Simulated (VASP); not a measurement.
# Si (P6_3/mmc) in VASP: notebook

Runs on Si. Level: PBEsol. Tasks: single point.

All numbers are computed with VASP 6.6.1; they aren't measurements. Logs are shortened: lines on timing, memory, paths and dates and some standing lists are left out, and cuts for length are marked.

## 1. The cell of the first run

The structure is hexagonal, space group P6_3/mmc (No. 194). The conventional cell has a = 3.712 Å, b = 3.712 Å, c = 6.748 Å, α = 90.00°, β = 90.00°, γ = 120.00°. Within 3.0 Å of Si (site symmetry 3m) lie 4 Si at 2.31 to 2.52 Å.

This isn't the form of Si at room conditions, which is diamond.

## 2. Single point, PBEsol

INCAR

```
PREC     = Accurate       # precision mode
ENCUT    = 520            # plane-wave cutoff, eV
EDIFF    = 1E-6           # SCF threshold, eV
ISMEAR   = 0              # smearing method
SIGMA    = 0.03           # smearing width, eV
LREAL    = False          # projectors in reciprocal space
LASPH    = True           # aspherical terms in the spheres
NELM     = 80             # most SCF steps
ALGO     = Normal         # electronic algorithm
ISIF     = 2              # what is computed and relaxed
LWAVE    = False          # write WAVECAR
LCHARG   = True           # write CHGCAR
GGA      = PS             # functional
LELF     = True           # ELF
LVHAR    = True         
NBANDS   = 16             # bands
```

KPOINTS

```
Automatic mesh
0
Gamma
  12 12 6
```

POSCAR

```
Si
1.0
    3.7115095052      0.0000000000      0.0000000000
   -1.8557547526      3.2142615179      0.0000000000
    0.0000000000      0.0000000000      6.7480561680
Si
4
Direct
    0.3333333333      0.6666666667      0.0630095000
    0.6666666667      0.3333333333      0.5630095000
    0.3333333333      0.6666666667      0.4369905000
    0.6666666667      0.3333333333      0.9369905000
```

Potentials or basis: VASP PAW PBE potentials, release 64 (Si).

Launch:

```console
$ cat potpaw_PBE.64/Si/POTCAR > POTCAR
$ mpirun -np 1 vasp_std > vasp.out
```

OUTCAR:

```text
PREC = Accurate
   ENCUT = 520
   EDIFF = 1E-6
   ISMEAR = 0
   LREAL = False
   LASPH = True
   NELM = 80
   ISIF = 2
   GGA = PS

 ion  position               nearest neighbor table
   1  0.333  0.667  0.063-   4 2.31   4 2.31   4 2.31   3 2.52
   2  0.667  0.333  0.563-   3 2.31   3 2.31   3 2.31   4 2.52
   3  0.333  0.667  0.437-   2 2.31   2 2.31   2 2.31   1 2.52
   4  0.667  0.333  0.937-   1 2.31   1 2.31   1 2.31   2 2.52

  LATTYP: Found a hexagonal cell.
 ALAT       =     3.7115095052
 C/A-ratio  =     1.8181433076

  Lattice vectors:

 A1 = (   3.7115095052,   0.0000000000,   0.0000000000)
 A2 = (  -1.8557547526,   3.2142615179,   0.0000000000)
 A3 = (   0.0000000000,   0.0000000000,   6.7480561680)

Analysis of symmetry for initial positions (statically):
=====================================================================
 Subroutine PRICEL returns:
 Original cell was already a primitive cell.

 Routine SETGRP: Setting up the symmetry group for a
 hexagonal supercell.

 Subroutine GETGRP returns: Found 24 space group operations
 (whereof 12 operations were pure point group operations)
 out of a pool of 24 trial point group operations.

The static configuration has the point symmetry D_3d.
 The point group associated with its full space group is D_6h.

Analysis of symmetry for dynamics (positions and initial velocities):
=====================================================================
 Subroutine PRICEL returns:
 Original cell was already a primitive cell.

 Routine SETGRP: Setting up the symmetry group for a
 hexagonal supercell.

 Subroutine GETGRP returns: Found 24 space group operations
 (whereof 12 operations were pure point group operations)
 out of a pool of 24 trial point group operations.

The dynamic configuration has the point symmetry D_3d.
 The point group associated with its full space group is D_6h.

 Subroutine INISYM returns: Found 24 space group operations
 (whereof 12 operations are pure point group operations),
 and found     1 'primitive' translations

----------------------------------------------------------------------------------------

                                     Primitive cell

  volume of cell :      80.5027

  direct lattice vectors                    reciprocal lattice vectors
     3.711509505  0.000000000  0.000000000     0.269432154  0.155556727  0.000000000
    -1.855754753  3.214261518  0.000000000     0.000000000  0.311113453  0.000000000
     0.000000000  0.000000000  6.748056168     0.000000000  0.000000000  0.148190823

  length of vectors
     3.711509505  3.711509505  6.748056168     0.311113453  0.311113453  0.148190823

  position of ions in fractional coordinates (direct lattice)
     0.333333333  0.666666667  0.063009500
     0.666666667  0.333333333  0.563009500
     0.333333333  0.666666667  0.436990500
     0.666666667  0.333333333  0.936990500

  ion indices of the primitive-cell ions
   primitive index   ion index
                 1           1
                 2           2
                 3           3
                 4           4

----------------------------------------------------------------------------------------

 KPOINTS: Automatic mesh

Automatic generation of k-mesh.
 Grid dimensions read from file:
 generate k-points for:   12   12    6

 Generating k-lattice:

  Cartesian coordinates                     Fractional coordinates (reciprocal lattice)
     0.022452679  0.012963061  0.000000000     0.083333333 -0.000000000  0.000000000
     0.000000000  0.025926121  0.000000000     0.000000000  0.083333333  0.000000000
     0.000000000  0.000000000  0.024698471     0.000000000  0.000000000  0.166666667

  Length of vectors
     0.025926121  0.025926121  0.024698471

  Shift w.r.t. Gamma in fractional coordinates (k-lattice)
     0.000000000  0.000000000  0.000000000

 Subroutine IBZKPT returns following result:
 ===========================================

 Found     76 irreducible k-points:

 Following reciprocal coordinates:
            Coordinates               Weight
  0.000000  0.000000  0.000000      1.000000
  0.083333 -0.000000  0.000000      6.000000
  0.166667  0.000000  0.000000      6.000000
  0.250000  0.000000  0.000000      6.000000
  0.333333  0.000000  0.000000      6.000000
  0.416667 -0.000000  0.000000      6.000000
[... 16 lines left out ...]
  0.250000  0.000000  0.166667     12.000000
  0.333333  0.000000  0.166667     12.000000
 [... further k-points ...]
   k-points           NKPTS =     76   k-points in BZ     NKDIM =     76   number of bands    NBANDS=     16
   number of dos      NEDOS =    301   number of ions     NIONS =      4
   total plane-waves  NPLWV =  39200
   dimension x,y,z NGX =    28 NGY =   28 NGZ =   50
   dimension x,y,z NGXF=    56 NGYF=   56 NGZF=  100
   ions per type =               4
   NGX,Y,Z   is equivalent  to a cutoff of  12.54, 12.54, 12.32 a.u.
   NGXF,Y,Z  is equivalent  to a cutoff of  25.08, 25.08, 24.64 a.u.
 SYSTEM =  unknown system
   PREC   = accura    normal or accurate (medium, high low for compatibility)
   ISTART =      0    job   : 0-new  1-cont  2-samecut
   ICHARG =      2    charge: 1-file 2-atom 10-const
   ISPIN  =      1    spin polarized calculation?
   LNONCOLLINEAR =      F non collinear calculations
   LSORBIT =      F    spin-orbit coupling
   LASPH  =      T    aspherical Exc in radial PAW
   ENCUT  =  520.0 eV  38.22 Ry    6.18 a.u.   6.90  6.90 12.55*2*pi/ulx,y,z
   NELM   =     80;   NELMIN=  2; NELMDL= -5     # of ELM steps
   EDIFF  = 0.1E-05   stopping-criterion for ELM
   LREAL  =      F    real-space projection
   EDIFFG = 0.1E-04   stopping-criterion for IOM
   NSW    =      0    number of steps for IOM
   IBRION =     -1    ionic relax: 0-MD 1-quasi-New 2-CG
   NFREE  =      0    steps in history (QN), initial steepest desc. (CG)
   ISIF   =      2    stress and relaxation
   ISYM   =      2    0-nonsym 1-usesym 2-fastsym
   POTIM  = 0.5000    time-step for ionic-motion
   TEBEG  =    0.0;   TEEND  =   0.0 temperature during run
   PSTRESS=    0.0 pullay stress
   NELECT =      16.0000    total number of electrons
   NUPDOWN=      -1.0000    fix difference up-down
   EMIN   =  10.00;   EMAX   =-10.00  energy-range for DOS
   EFERMI =   0.00;   METHOD = LEGACY
   ISMEAR =     0;   SIGMA  =   0.03  broadening in eV -4-tet -1-fermi 0-gaus
   EFERMI_NEDOS =   21; number of points for ismear=-14 and -15
   IALGO  =     38    algorithm
   IMIX   =      4    mixing-type and parameters
     AMIX     =   0.40;   BMIX     =  1.00
     AMIX_MAG =   1.60;   BMIX_MAG =  1.00
  volume/ion in A,a.u.               =      20.13       135.81
  Fermi-wavevector in a.u.,A,eV,Ry     =   0.955384  1.805414 12.418837  0.912759
  Thomas-Fermi vector in A             =   2.084217
   LORBIT       =      0    0 simple, 1 ext, 2 COOP (PROOUT), +10 PAW based schemes
   GGA     = PS    functional components
   LHFCALC =     F    Hartree Fock is set to
   AEXX    =    0.0000 exact exchange contribution
   IVDW    =     0    specifies the selected vdW correction
   LEPSILON=     F    determine dielectric tensor
   LRPA    =     F    only Hartree local field effects (RPA)
 non-spin polarized calculation
 Gauss-broadening in eV      SIGMA  =   0.03
  energy-cutoff  :      520.00
  volume of cell :       80.50
 maximum number of plane-waves:      2186
 NGX is ok and might be reduce to    28
   NGX = 13   NGY = 13   NGZ = 25

 number of electron      16.0000001 magnetization

 Free energy of the ion-electron system (eV)
  ---------------------------------------------------
  ext. energy  EPLUGINS =         0.00000000
  ---------------------------------------------------
  free energy    TOTEN  =       -22.64245694 eV

  energy without entropy =      -22.64245694  energy(sigma->0) =      -22.64245694

 E-fermi :   6.1703     XC(G=0):  -9.5340

 val. band max:        6.0416673770   @ k =   0.0000   0.0000   0.0000
 cond. band min:       6.3752277434   @ k =   0.4167  -0.0000   0.3333
 fundamental gap:      0.3335603664
 Fermi energy:         6.1702742615

 k-point     1 :       0.0000    0.0000    0.0000
  band No.  band energies     occupation
      1      -6.2609      2.00000
      2      -4.5478      2.00000
      3      -1.1464      2.00000
      4       4.9690      2.00000
      5       4.9690      2.00000
      6       5.3865      2.00000
[... 8 lines left out ...]
     15      10.1077      0.00000
     16      12.3955      0.00000

 k-point     2 :       0.0833   -0.0000    0.0000
  band No.  band energies     occupation
      1      -6.1725      2.00000
      2      -4.4585      2.00000
      3      -1.0840      2.00000
      4       4.2406      2.00000
      5       4.7721      2.00000
      6       5.3437      2.00000
[... 8 lines left out ...]
     15      10.7413      0.00000
     16      11.6889      0.00000

 k-point     3 :       0.1667    0.0000    0.0000
  band No.  band energies     occupation
      1      -5.9090      2.00000
      2      -4.1923      2.00000
      3      -0.9170      2.00000
      4       2.9280      2.00000
      5       4.0823      2.00000
      6       4.3454      2.00000
[... 8 lines left out ...]
     15      11.3422      0.00000
     16      12.0378      0.00000

 k-point     4 :       0.2500    0.0000    0.0000
  band No.  band energies     occupation
      1      -5.4777      2.00000
      2      -3.7553      2.00000
      3      -0.7526      2.00000
      4       1.7058      2.00000
      5       2.6749      2.00000
      6       3.9048      2.00000
[... 8 lines left out ...]
     15      12.4945      0.00000
     16      12.5549      0.00000

 k-point     5 :       0.3333    0.0000    0.0000
  band No.  band energies     occupation
      1      -4.8970      2.00000
      2      -3.1640      2.00000
      3      -0.9736      2.00000
      4       1.0841      2.00000
      5       1.3414      2.00000
      6       3.5532      2.00000
[... 8 lines left out ...]
     15      12.1689      0.00000
     16      13.5870      0.00000

 k-point     6 :       0.4167   -0.0000    0.0000
  band No.  band energies     occupation
      1      -4.2306      2.00000
      2      -2.4775      2.00000
      3      -1.7273      2.00000
      4       0.1954      2.00000
      5       1.2411      2.00000
      6       3.3316      2.00000
[... 8 lines left out ...]
     15      11.7210      0.00000
     16      13.9619      0.00000
[... 267 lines left out ...]
 k-point    21 :       0.0833   -0.0000    0.1667
  band No.  band energies     occupation
      1      -6.0983      2.00000
      2      -4.6614      2.00000
      3      -0.7259      2.00000
      4       4.2306      2.00000
      5       4.3070      2.00000
      6       4.8267      2.00000
[... 8 lines left out ...]
     15      10.6750      0.00000
     16      11.9462      0.00000

 k-point    22 :       0.1667    0.0000    0.1667
  band No.  band energies     occupation
      1      -5.8350      2.00000
      2      -4.3969      2.00000
      3      -0.5641      2.00000
      4       2.9962      2.00000
      5       3.7455      2.00000
      6       4.4015      2.00000
[... 8 lines left out ...]
     15      11.1850      0.00000
     16      12.0394      0.00000

 k-point    23 :       0.2500    0.0000    0.1667
  band No.  band energies     occupation
      1      -5.4040      2.00000
      2      -3.9638      2.00000
      3      -0.4275      2.00000
      4       1.8049      2.00000
      5       2.4547      2.00000
      6       3.9620      2.00000
[... 8 lines left out ...]
     15      12.3265      0.00000
     16      12.6543      0.00000

 k-point    24 :       0.3333    0.0000    0.1667
  band No.  band energies     occupation
      1      -4.8241      2.00000
      2      -3.3820      2.00000
      3      -0.7486      2.00000
      4       1.1401      2.00000
      5       1.2959      2.00000
      6       3.6110      2.00000
[... 8 lines left out ...]
     15      13.2166      0.00000
     16      13.4624      0.00000

 [... further k-points ...]

------------------------ aborting loop because EDIFF is reached ----------------------------------------

  FORCE on cell =-STRESS in cart. coord.  units (eV):
  Direction    XX          YY          ZZ          XY          YZ          ZX
  --------------------------------------------------------------------------------------
  -------------------------------------------------------------------------------------
  Total        3.4320161      3.4320161     -5.7968055      0.0000000      0.0000000      0.0000000
  in kB       68.3045164     68.3045164   -115.3689231      0.0000000      0.0000000      0.0000000
  external PRESSURE =       7.0800366 kB  Pullay stress =       0.0000000 kB

 VOLUME and BASIS-vectors are now :
 -----------------------------------------------------------------------------
  energy-cutoff  :      520.00
  volume of cell :       80.50
      direct lattice vectors                 reciprocal lattice vectors
     3.711509505  0.000000000  0.000000000     0.269432154  0.155556727  0.000000000
    -1.855754753  3.214261518  0.000000000     0.000000000  0.311113453  0.000000000
     0.000000000  0.000000000  6.748056168     0.000000000  0.000000000  0.148190823

 POSITION                                       TOTAL-FORCE (eV/Angst)
 -----------------------------------------------------------------------------------
     -0.00000      2.14284      0.42519        -0.000000      0.000000      0.744558
      1.85575      1.07142      3.79922         0.000000     -0.000000      0.744558
     -0.00000      2.14284      2.94884        -0.000000      0.000000     -0.744558
      1.85575      1.07142      6.32286         0.000000     -0.000000     -0.744558
 -----------------------------------------------------------------------------------
    total drift:                               -0.000000      0.000000     -0.000000

  FREE ENERGIE OF THE ION-ELECTRON SYSTEM (eV)
  ---------------------------------------------------
  free  energy   TOTEN  =       -22.6424569437 eV

  energy  without entropy=      -22.6424569437  energy(sigma->0) =      -22.64245694
```

It took 69 s on 1 thread of Intel Xeon Platinum 8375C at 2.90GHz (Ice Lake), shared host; peak memory 0.21 GiB.

What came out:

```
Free energy            : -22.6425 eV
Pressure               : 0.7 GPa
Largest force          : 0.745 eV/Å
Band gap on the k mesh : 0.33 eV (least direct gap 0.63 eV)
```

Forces in eV/Å, atoms in the order of the input:
```
Si   0.000  0.000  0.745
Si   0.000  0.000  0.745
Si   0.000  0.000 -0.745
Si   0.000  0.000 -0.745
```

Levels at points of the mesh, in eV from the valence-band top:
```tsv
k point	band 6	band 7	band 8	band 9	band 10	band 11
(0.00, 0.00, 0.00)	-0.66	0.00	0.00	0.63	1.94	2.44
(0.50, 0.00, 0.00)	-2.94	-2.79	-1.62	0.64	2.11	2.58
(0.00, 0.00, 0.50)	-0.63	-0.63	-0.63	2.44	2.44	3.18
(0.50, 0.00, 0.50)	-2.75	-2.30	-2.30	0.55	0.55	1.41
```

Caveat: the stress differs along the axes, from -12 to 7 GPa; semilocal functionals underestimate gaps, and a narrow one can read as zero; the PAW data sets were made with another functional, which shifts forces and pressure a little.

## 3. Single point, PBEsol

INCAR

```
SYSTEM = Si
  ALGO = Normal
  EDIFF = 1E-7
  ENCUT = 520
  GGA = PS
  ISIF = 2
  ISMEAR = 0
  LASPH = .TRUE.
  LCHARG = .TRUE.
  LELF = .TRUE.
  LREAL = .FALSE.
  LVHAR = .TRUE.
  LWAVE = .FALSE.
  NBANDS = 16
  NELM = 60
  PREC = Accurate
  SIGMA = 0.03
```

KPOINTS

```
k-points
0
G
  12 12 6
  0 0 0
```

POSCAR

```
Si
1.0
    3.5104841895      0.0000000000      0.0000000000
   -1.7552420948      3.0401684877      0.0000000000
    0.0000000000      0.0000000000      7.5430293967
Si
4
Direct
    0.3333333333      0.6666666667      0.0630095000
    0.6666666667      0.3333333333      0.5630095000
    0.3333333333      0.6666666667      0.4369905000
    0.6666666667      0.3333333333      0.9369905000
```

Potentials or basis: VASP PAW PBE potentials, release 64 (Si).

Launch:

```console
$ cat potpaw_PBE.64/Si/POTCAR > POTCAR
$ mpirun -np 1 vasp_std > vasp.out
```

Wall time 1.9 min (1 thread of Intel Xeon Platinum 8375C at 2.90GHz (Ice Lake), shared host); peak memory 0.23 GiB.

The run converged. Its results:

```
Free energy            : -21.0860 eV
Pressure               : 6.3 GPa
Largest force          : 1.250 eV/Å
Band gap on the k mesh : zero (bands 8 and 9 overlap by 1.40 eV)
```

Forces in eV/Å, atoms in the order of the input:
```
Si   0.000  0.000  1.250
Si   0.000  0.000  1.250
Si   0.000  0.000 -1.250
Si   0.000  0.000 -1.250
```

Stress tensor (GPa, compression positive):
```
 17.45   0.00   0.00
  0.00  17.45   0.00
  0.00   0.00 -16.03
```

Levels at points of the mesh, in eV from the Fermi level:
```
           k point  band 4  band 5  band 6  band 7  band 8  band 9  band 10  band 11  band 12  band 13
(0.00, 0.00, 0.00)   -1.52   -1.13    0.09    0.09    0.61    0.61     3.63     3.63     3.97     4.52
(0.50, 0.00, 0.00)   -6.76   -3.94   -2.41   -1.94   -1.35    1.20     1.54     2.37     2.47     2.82
(0.00, 0.00, 0.50)   -5.11    0.33    0.33    0.33    0.33    3.13     3.13     4.05     4.05     4.05
(0.50, 0.00, 0.50)   -7.28   -2.66   -2.66   -1.67   -1.67    0.17     0.17     1.96     1.96     5.97
```

Caveat: the stress differs along the axes, from -16 to 17 GPa; the PAW data sets were made with another functional, which shifts forces and pressure a little.

The gap in the log of VASP goes by the Fermi energy; the results here count the filled bands.